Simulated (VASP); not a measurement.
Crystal: Rh.

```
Rh
1.0
     2.73098    0.00000    0.00000
    -1.36549    2.36510    0.00000
     0.00000    0.00000    4.42849
Rh
2
Direct
  0.66667 0.33333 0.75000
  0.33333 0.66667 0.25000
```

This isn't the form of Rh at room conditions, which is fcc.

```yaml
Program: VASP 6.6.1
Task: relaxation of cell and atoms
Functional: PBEsol
Potentials_or_basis: VASP PAW PBE potentials, release 64 (Rh_pv)
Cutoff: 500 eV
k_mesh: 12 × 12 × 7
Occupations: fermi-dirac, width 0.1 eV
Spin: no spin polarisation
```

At the start: pressure -13.3 GPa; volume 14.30 Å³/atom.

Problem. Where does the relaxation end?

Solution. Over 9 steps the energy falls by 32.2 meV/atom and the volume is 13.57 Å³/atom (-5.1 %); space group P6_3/mmc (No. 194, to 0.1 Å) before and after.

Step by step:
| step | energy change (eV) | largest force (eV/Å) | pressure (GPa) | volume (Å³) |
| --- | --- | --- | --- | --- |
| 1 | 0.0000 | 0.0000 | -13.29 | 28.60 |
| 2 | 0.3666 | 0.0000 | 49.40 | 23.97 |
| 3 | -0.0643 | 0.0000 | -0.66 | 27.20 |
| 4 | -0.0644 | 0.0000 | -0.12 | 27.15 |
| 5 | -0.0644 | 0.0000 | 0.19 | 27.12 |
| 6 | -0.0644 | 0.0000 | -0.37 | 27.17 |
| 7 | -0.0645 | 0.0000 | -0.18 | 27.15 |
| 8 | -0.0645 | 0.0000 | 0.11 | 27.13 |
| 9 | -0.0645 | 0.0000 | 0.01 | 27.14 |

Final structure:
```xyz
2
Lattice="2.6872 0.0000 0.0000 -1.3436 2.3272 0.0000 0.0000 0.0000 4.3397" Properties=species:S:1:pos:R:3 pbc="T T T"
Rh    1.3436    0.7757    3.2548
Rh    0.0000    1.5515    1.0849
```

Caveat: the PAW data sets were made with another functional, which shifts forces and pressure a little.

Cost: the PBEsol cell relaxation behind this (2 atoms in its input) took 2.1 min of wall time on one MPI rank of Intel Xeon 8481C. The command was `mpirun -np 1 vasp_std > vasp.out`. The host was shared with other jobs, which can slow a run.
